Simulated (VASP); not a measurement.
# ScPd (R3m) in VASP: further runs, part 3 of 3

VASP 6.6.1.

### Step 5. Electric field gradients, LDA (shortest bond scaled by 0.58)

Input file INCAR:

```
PREC     = Accurate       # precision mode
ENCUT    = 520            # plane-wave cutoff, eV
EDIFF    = 1E-8           # SCF threshold, eV
ISMEAR   = -1             # smearing method
SIGMA    = 0.05           # smearing width, eV
LREAL    = F              # projectors in reciprocal space
LASPH    = T              # aspherical terms in the spheres
NELM     = 100            # most SCF steps
ALGO     = Normal         # electronic algorithm
ISIF     = 2              # what is computed and relaxed
LWAVE    = F              # write WAVECAR
LCHARG   = F              # write CHGCAR
GGA      = CA             # functional
LEFG     = T            
NBANDS   = 18             # bands
```

Input file KPOINTS:

```
Automatic mesh
0
Gamma
  9 9 9
```

Input file POSCAR:

```
ScPd
1.0
    3.2830000000      0.0000000000      0.0000000000
    0.0000000000      3.2830000000      0.0000000000
    0.0000000000      0.0000000000      3.2830000000
Sc Pd
1 1
Direct
    0.3950000000      0.3950000000      0.3950000000
    0.1050000000      0.1050000000      0.1050000000
```

Potentials or basis: VASP PAW LDA potentials, release 64 (Sc_sv, Pd).

Launch:

```console
> cat potpaw_LDA.64/Sc_sv/POTCAR potpaw_LDA.64/Pd/POTCAR > POTCAR
> mpirun -np 1 vasp_std > vasp.out
```

OUTCAR:

```text
PREC = Accurate
   ENCUT = 520
   EDIFF = 1E-8
   ISMEAR = -1
   LREAL = F
   LASPH = T
   NELM = 100
   ISIF = 2
   GGA = CA

 ion  position               nearest neighbor table
   1  0.395  0.395  0.395-   2 1.65   2 2.69   2 2.69   2 2.69   2 3.43   2 3.43   2 3.43
   2  0.105  0.105  0.105-   1 1.65   1 2.69   1 2.69   1 2.69   1 3.43   1 3.43   1 3.43

 -----------------------------------------------------------------------------
|                                                                             |
|           W    W    AA    RRRRR   N    N  II  N    N   GGGG   !!!           |
[... 738 lines left out ...]

 Electric field gradients (V/A^2)
---------------------------------------------------------------------
 ion       V_xx      V_yy      V_zz      V_xy      V_xz      V_yz
---------------------------------------------------------------------
   1      -0.000    -0.000     0.000    28.370    28.370    28.370
   2       0.000    -0.000    -0.000   -78.907   -78.907   -78.907
---------------------------------------------------------------------

 Electric field gradients after diagonalization (V/A^2)
 (convention: |V_zz| > |V_xx| > |V_yy|)
----------------------------------------------------------------------
 ion       V_xx      V_yy      V_zz     asymmetry (V_yy - V_xx)/ V_zz
----------------------------------------------------------------------
   1     -28.370   -28.370    56.741       0.000
   2      78.907    78.907  -157.813       0.000
----------------------------------------------------------------------

           NMR quadrupolar parameters

 Cq : quadrupolar parameter    Cq=e*Q*V_zz/h
 eta: asymmetry parameters     (V_yy - V_xx)/ V_zz
 Q  : nuclear electric quadrupole moment in mb (millibarn)
----------------------------------------------------------------------
 ion       Cq(MHz)       eta       Q (mb)
----------------------------------------------------------------------
   1       0.137       0.000       1.000
   2      -0.382       0.000       1.000
----------------------------------------------------------------------
```

OSZICAR:

```text
N       E                     dE             d eps       ncg     rms          rms(c)
DAV:   1     0.205484920813E+03    0.20548E+03   -0.10309E+04  3100   0.124E+03
DAV:   2     0.649158688432E+00   -0.20484E+03   -0.19707E+03  3092   0.375E+02
DAV:   3    -0.786410248782E+01   -0.85133E+01   -0.83249E+01  4032   0.953E+01
DAV:   4    -0.804819229436E+01   -0.18409E+00   -0.18373E+00  4412   0.125E+01
DAV:   5    -0.805390849679E+01   -0.57162E-02   -0.57160E-02  4048   0.178E+00    0.407E+01
DAV:   6    -0.766066379491E+01    0.39324E+00   -0.33837E-01  4732   0.100E+01    0.227E+01
DAV:   7    -0.753857907474E+01    0.12208E+00   -0.34533E-01  3810   0.531E+00    0.234E+00
DAV:   8    -0.752545918023E+01    0.13120E-01   -0.68023E-02  4728   0.350E+00    0.539E-01
DAV:   9    -0.752335134814E+01    0.21078E-02   -0.69555E-03  4646   0.159E+00    0.133E-01
DAV:  10    -0.752329897038E+01    0.52378E-04   -0.64426E-04  3928   0.209E-01    0.181E-02
DAV:  11    -0.752330061881E+01   -0.16484E-05   -0.28705E-05  4572   0.570E-02    0.120E-02
DAV:  12    -0.752330084529E+01   -0.22648E-06   -0.22560E-06  4630   0.259E-02    0.324E-03
DAV:  13    -0.752330094304E+01   -0.97749E-07   -0.17662E-07  4390   0.655E-03    0.841E-04
DAV:  14    -0.752330094162E+01    0.14161E-08   -0.10540E-08  2124   0.201E-03
   1 F= -.75233009E+01 E0= -.75179872E+01  d E =-.106275E-01
```

It took 33 s on 1 thread of Intel Xeon Platinum 8259CL at 2.50GHz (Skylake/Cascade Lake), shared host; peak memory 0.17 GiB.

Results:

* Free energy: -7.5233 eV
* Pressure: 78.6 GPa
* Largest force: 28.547 eV/Å
* Band gap on the k mesh: zero (an odd number of electrons rules out a gap without spin polarisation)
* Largest electric field gradient by atom: Sc +56.7; Pd -157.8 V/Å²

Forces on the atoms (eV/Å):
```
Sc   16.482  16.482  16.482
Pd  -16.482 -16.482 -16.482
```

Electric field gradients, principal values (V/Å²):
```
atom    least   middle  greatest (by size)
1 Sc  -28.370  -28.370              56.741
2 Pd   78.907   78.907            -157.813
```

Caveat: the cell differs from its parent crystal (shortest bond scaled by 0.58); atoms lie so close that the PAW spheres overlap strongly, which falsifies energies and pressures; the cell stands under pressure; without QUAD_EFG the Cq values of the log hold for a quadrupole moment of 1 mb, not for the nuclei; forces of over 1 eV/Å act on the atoms, so gaps and moduli don't describe the material at rest.

### Step 6. The runs side by side

```csv
cell,gap on the mesh (eV),pressure (GPa),largest force (eV/Å)
"as given, shortest bond scaled by 0.94",none,-4.5,0.48
"as given, shortest bond scaled by 0.76",none,12.1,4.40
"as given, shortest bond scaled by 0.64",none,45.3,14.87
"as given, shortest bond scaled by 0.58",none,78.6,28.55
```

Alike in all rows: task electric field gradients; level LDA; potentials or basis VASP PAW LDA potentials, release 64 (Sc_sv, Pd); no spin polarisation; k mesh 9 × 9 × 9; cutoff (eV) 520; smearing fermi-dirac 0.05 eV.

Caveats: the cell stands under pressure (at least some runs); forces of over 1 eV/Å act on the atoms, so gaps and moduli don't describe the material at rest (at least some runs); atoms lie so close that the PAW spheres overlap strongly, which falsifies energies and pressures (at least some runs); the cell stands under tension (at least some runs).

Absolute energies hang on the potentials; compare differences alone.
